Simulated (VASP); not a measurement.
Set up this calculation in VASP 6.6.1, as the native input.

```
Task                   : single point
Functional             : PBE
Dispersion             : D3(BJ)
Potentials or basis    : VASP PAW PBE potentials, release 64 (As)
Cutoff                 : 400 eV
k mesh                 : 6 × 6 × 1
Occupations            : gaussian, width 0.1 eV
Spin                   : no spin polarisation
Dipole correction      : yes
Further INCAR settings : ALGO = Normal; EDIFF = 1e-06; NBANDS = 18; NELMDL = -8
```

The structure of As lies in POSCAR:

```
As
1.0
    3.7594990000      0.0000000000      0.0000000000
   -1.8797490000      3.2558220000      0.0000000000
    0.0000000000      0.0000000000     20.0000000000
As
4
Direct
    0.6666666700      0.3333333300      0.4190000000
    0.3333333300      0.6666666700      0.3553428600
    0.3333333300      0.6666666700      0.5810000000
    0.6666666700      0.3333333300      0.6446571400
```

One way to write it, as run:

INCAR

```
SYSTEM = As
  PREC = Accurate
  ENCUT = 400
  EDIFF = 1E-6
  ISMEAR = 0
  SIGMA = 0.1
  LREAL = .FALSE.
  LASPH = .TRUE.
  NELM = 120
  ALGO = Normal
  ISIF = 2
  LWAVE = .FALSE.
  LCHARG = .TRUE.
  LDIPOL = .TRUE.
  IDIPOL = 3
  DIPOL = 0.5 0.5 0.500
  GGA = PE
  IVDW = 12
  LELF = .TRUE.
  LVHAR = .TRUE.
  LVACPOTAV = .TRUE.
  NBANDS = 18
  GGA_COMPAT = .FALSE.
  NELMDL = -8
```

KPOINTS

```
Automatic mesh
0
G
  6 6 1
  0 0 0
```

Potentials or basis: VASP PAW PBE potentials, release 64 (As).

Run with:

```bash
$ cat potpaw_PBE.64/As/POTCAR > POTCAR
$ mpirun -np 1 vasp_std > vasp.out
```

Results of the run:

- Largest force: 0.933 eV/Å
- Dispersion energy per atom: -0.251 eV

It took 56 s on 1 thread of Intel Xeon 8481C, on a shared host, peak memory 0.29 GiB.
